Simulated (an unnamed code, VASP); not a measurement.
# One calculation of Nb3CrGa, two programs

```
Nb Cr Ga
1.0
     4.74967    0.00000    0.00000
     0.00000    4.74967    0.00000
     0.00000    0.00000    4.74967
Nb Cr Ga
3 1 1
Direct
  0.00000 0.50000 0.50000
  0.50000 0.00000 0.50000
  0.50000 0.50000 0.00000
  0.00000 0.00000 0.00000
  0.50000 0.50000 0.50000
```

Alike in both runs: functional PBE; k mesh 8 × 8 × 8; occupations gaussian, width 0.1 eV; collinear spin.

The unnamed code relaxed the structure, and its values are those at the end. VASP's run is a single point on that final structure, the one shown.

|  | VASP | unnamed code |
| --- | --- | --- |
| version | VASP 6.6.1 | unnamed code |
| potentials or method | VASP PAW PBE potentials, release 64 (Nb_sv, Cr_pv, Ga_d) | scalar-relativistic, plane waves, PAW |
| plane-wave cutoff (eV) | 520 | 420 |
| valence electrons in the cell | 64 | 66 |

|  | VASP | unnamed code | unnamed code less VASP |
| --- | --- | --- | --- |
| gap on the k mesh at the Fermi level (eV) | none | none | - |
| pressure (GPa) | 0.1 | 0.0 | -0.08 |
| net moment per atom (μB) | 0.71 | 0.70 | -0.002 |
| size of the moment on the site where the two differ most (μB) | 3.66 | 3.90 | +0.245 |

Site moments also hang on the region over which each program counts them. A gap of «none» marks a metal or a gap that the smearing closes. VASP's potentials hold 64 valence electrons a cell and the unnamed code's 66, so a difference there can come from the potentials and not from the codes.

Cost of the runs:

|  | unnamed code | VASP |
| --- | --- | --- |
| wall time | 79 s | not given |
| run on | 1 thread | 2 cores (one MPI rank each) |
| processor | Arm Neoverse V2 | AMD EPYC 7R43 (Zen 3) |
| launch command | `dft run input.yaml --threads 1 --pin off --max-ram 2560MiB --backend cpu --events-out ev --progress --plain --runs-dir out` | `mpirun -np 2 vasp_std > vasp.out` |

Each time is that of a single run on a shared host, so it is rough. The unnamed code's time covers its whole relaxation, of 4 steps. The unnamed code was a development build.
